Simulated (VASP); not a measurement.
Write the native input for VASP 6.6.1 that does the following.

| Item | Value |
| --- | --- |
| Task | single point |
| Functional | PBEsol |
| Potentials or basis | VASP PAW PBE potentials, release 64 (Mg) |
| Cutoff | 600 eV |
| k mesh | 15 × 15 × 8 |
| Occupations | gaussian, width 0.1 eV |
| Spin | no spin polarisation |
| Dipole correction | no |
| Further INCAR settings | ALGO = Normal; EDIFF = 1e-06; NBANDS = 9 |

The structure of Mg lies in POSCAR:

```
Mg
1.0
    3.1034618501      0.0000000000      0.0000000000
   -1.5517309250      2.6876768019      0.0000000000
    0.0000000000      0.0000000000      5.0385454199
Mg
2
Direct
    0.3333333333      0.6666666667      0.2500000000
    0.6666666667      0.3333333333      0.7500000000
```

This cell differs from its parent crystal: strained.

The input as run:

INCAR

```
PREC     = Accurate       # precision mode
ENCUT    = 600            # plane-wave cutoff, eV
EDIFF    = 1E-6           # SCF threshold, eV
ISMEAR   = 0              # smearing method
SIGMA    = 0.1            # smearing width, eV
LREAL    = False          # projectors in reciprocal space
LASPH    = True           # aspherical terms in the spheres
NELM     = 120            # most SCF steps
ALGO     = Normal         # electronic algorithm
ISIF     = 2              # what is computed and relaxed
LWAVE    = False          # write WAVECAR
LCHARG   = False          # write CHGCAR
GGA      = PS             # functional
NBANDS   = 9              # bands
GGA_COMPAT= False
```

KPOINTS

```
regular mesh
0
Gamma
  15 15 8
```

Potentials or basis: VASP PAW PBE potentials, release 64 (Mg).

Run with:

```sh
$ cat potpaw_PBE.64/Mg/POTCAR > POTCAR
$ mpirun -np 1 vasp_std > vasp.out
```

It gave:

| Property | Result |
| --- | --- |
| Pressure | 2.9 GPa |
| Band gap on the k mesh | zero (bands 2 and 3 overlap by 2.17 eV) |

Caveat: the cell differs from its parent crystal (strained); the PAW data sets were made with another functional, which shifts forces and pressure a little.

Run time: 43 s on 1 thread of Intel(R) Xeon(R) Platinum 8259CL CPU @ 2.50GHz (Skylake/Cascade Lake), on a shared host, peak memory 0.21 GiB.
